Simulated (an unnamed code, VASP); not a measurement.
## Two plane-wave programs on AlIn2Sb2As

The input INCAR:

```
ALGO = Normal ; EDIFF = 1E-6
EDIFFG = -0.04 ; ENCUT = 600
GGA = PE ; IBRION = 2
ISIF = 3 ; ISMEAR = 0
LASPH = True ; LCHARG = False
LREAL = False ; LWAVE = False
NELM = 80 ; NSW = 90
PREC = Accurate ; SIGMA = 0.1
```

The input KPOINTS:

```
k-points
0
Gamma
  6 6 4
```

Contents of POSCAR:

```
AlIn2Sb2As
1.0
    4.9148011969      0.0000000000      0.0000000000
   -2.4574005985      4.2563426911      0.0000000000
    0.0000000000      0.0000000000      7.1280507624
Al In Sb As
1 2 2 1
Direct
    0.0000000000      0.0000000000      0.0000000000
    0.3333333333      0.6666666667      0.3575302761
    0.6666666667      0.3333333333      0.6424697239
    0.3333333333      0.6666666667      0.8685483439
    0.6666666667      0.3333333333      0.1314516561
    0.0000000000      0.0000000000      0.5000000000
```

Input for the unnamed code:

```yaml
crystal:
  lattice:
    - [4.9148011969, 0.0, 0.0]
    - [-2.4574005985, 4.2563426911, 0.0]
    - [0.0, 0.0, 7.1280507624]
  atoms:
    - { symbol: Al, position: [0.0, 0.0, 0.0] }
    - { symbol: In, position: [0.3333333333, 0.6666666667, 0.3575302761] }
    - { symbol: In, position: [0.6666666667, 0.3333333333, 0.6424697239] }
    - { symbol: Sb, position: [0.3333333333, 0.6666666667, 0.8685483439] }
    - { symbol: Sb, position: [0.6666666667, 0.3333333333, 0.1314516561] }
    - { symbol: As, position: [0.0, 0.0, 0.5] }
basis:
  ecutwfc: 420
kpoints:
  mp_grid: { grid: [6, 6, 4] }
hamiltonian:
  xc: pbe
scf:
  occupations: { method: gaussian, width: 0.1 }
  lower_state_search: "off"
output:
  forces: true
  stress: true
  eigenvalues: true
relax:
  adjacent_minimum: "off"
  f_tol: 0.04
  max_steps: 70
  cell: { stress_tol: 0.4 }
```

Change from the starting cell: species swapped into the LiCeCu2P2 type (P-3m1, No. 164).

Alike in both runs: task relaxation of cell and atoms; functional PBE; k mesh 6 × 6 × 4; occupations gaussian, width 0.1 eV; no spin polarisation.

|  | VASP | unnamed code |
| --- | --- | --- |
| version | VASP 6.6.1 | unnamed code |
| potentials or method | VASP PAW PBE potentials, release 64 (Al, In_d, Sb, As) | scalar-relativistic, plane waves, PAW |
| plane-wave cutoff (eV) | 600 | 420 |
| valence electrons in the cell | 44 | 74 |

The unnamed code gave:

```
gap on the k mesh at the Fermi level, each at its own relaxed structure (eV)  : none
relaxed volume (Å³/atom)                                                      : 25.16
relaxed length of the cell vector where the two differ most in proportion (Å) : 6.027
```

Which values does VASP return?

gap on the k mesh at the Fermi level, each at its own relaxed structure (eV): none; relaxed volume (Å³/atom): 25.21; relaxed length of the cell vector where the two differ most in proportion (Å): 6.046.

A gap of «none» marks a metal or a gap that the smearing closes. VASP's potentials hold 44 valence electrons a cell and the unnamed code's 74, so a difference there can come from the potentials and not from the codes.

Neither program's run includes spin-orbit coupling. Noted on VASP's run: too few bands were computed for a metal, which touches its energy and stress.

Time and hardware:

- unnamed code: 130 s of wall time on 1 thread of an Arm Neoverse V2, started by `dft run input.yaml --threads 1 --pin off --max-ram 2560MiB --backend cpu --events-out ev --progress --plain --runs-dir out`.

Each run was timed once on a shared host, so it is rough. The unnamed code's time covers its whole relaxation, of 14 steps. The unnamed code was a development build.
